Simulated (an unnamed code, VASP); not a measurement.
**One calculation of Zn3Sb4O6F6, two programs**

```xyz
19
Lattice="-4.0181 4.0181 4.0181 4.0181 -4.0181 4.0181 4.0181 4.0181 -4.0181" Properties=species:S:1:pos:R:3 pbc="T T T"
Zn    4.0181    0.0000    0.0000
Zn    0.0000    4.0181    0.0000
Zn    0.0000    0.0000    4.0181
Sb   -1.3139    1.3139    1.3139
Sb    1.3139    1.3139   -1.3139
Sb    1.3139   -1.3139    1.3139
Sb    2.7042    2.7042    2.7042
O     6.0097    0.0000    0.0000
O     0.0000    2.0265    0.0000
O     2.0265    0.0000    0.0000
O     0.0000    6.0097    0.0000
O     0.0000    0.0000    2.0265
O     0.0000    0.0000    6.0097
F     4.0181    0.0000    2.0090
F     0.0000    4.0181    2.0090
F     2.0090    4.0181    0.0000
F     2.0090    0.0000    4.0181
F     0.0000    2.0090    4.0181
F     4.0181    2.0090    0.0000
```

Alike in both runs: functional LDA; k mesh 6 × 6 × 6; occupations fermi-dirac, width 0.02 eV; no spin polarisation.

The unnamed code relaxed the structure, and its values are those at the end. VASP's run is a single point on that final structure, the one shown.

```csv
,VASP,unnamed code
version,VASP 6.6.1,unnamed code
potentials or method,"VASP PAW LDA potentials, release 64 (Zn, Sb, O, F)",PAW plane waves
plane-wave cutoff (eV),520,420
valence electrons in the cell,134,174
```

|  | VASP | unnamed code | unnamed code less VASP |
| --- | --- | --- | --- |
| gap on the k mesh at the Fermi level (eV) | 2.68 | 2.70 | +0.015 |
| pressure (GPa) | 0.8 | 0.0 | -0.79 |
| rms of the force components (eV/Å) | 0.067 | 0.001 | -0.0664 |

The unnamed code warns that its potentials were made for another functional, while VASP's fit it. LDA's correlation is that of Perdew and Zunger in VASP and of Perdew and Wang (1992) in the unnamed code. VASP's potentials hold 134 valence electrons a cell and the unnamed code's 174, so a difference there can come from the potentials and not from the codes.

Neither program's run includes spin-orbit coupling.

Time and hardware:

|  | unnamed code | VASP |
| --- | --- | --- |
| wall time | 60 s | not given |
| run on | 6 threads | 1 core |
| processor | Intel Xeon Platinum 8259CL (Skylake/Cascade Lake) | Intel Xeon 8259CL |
| launch command | `dft run input.yaml --threads 6 --pin off --max-ram 14336MiB --backend cpu --events-out ev --progress --plain --runs-dir out` | `mpirun -np 1 vasp_std > vasp.out` |

Each run was timed once on a shared host, so it is rough. The unnamed code's time covers its whole relaxation, of 7 steps. The unnamed code was a development build.
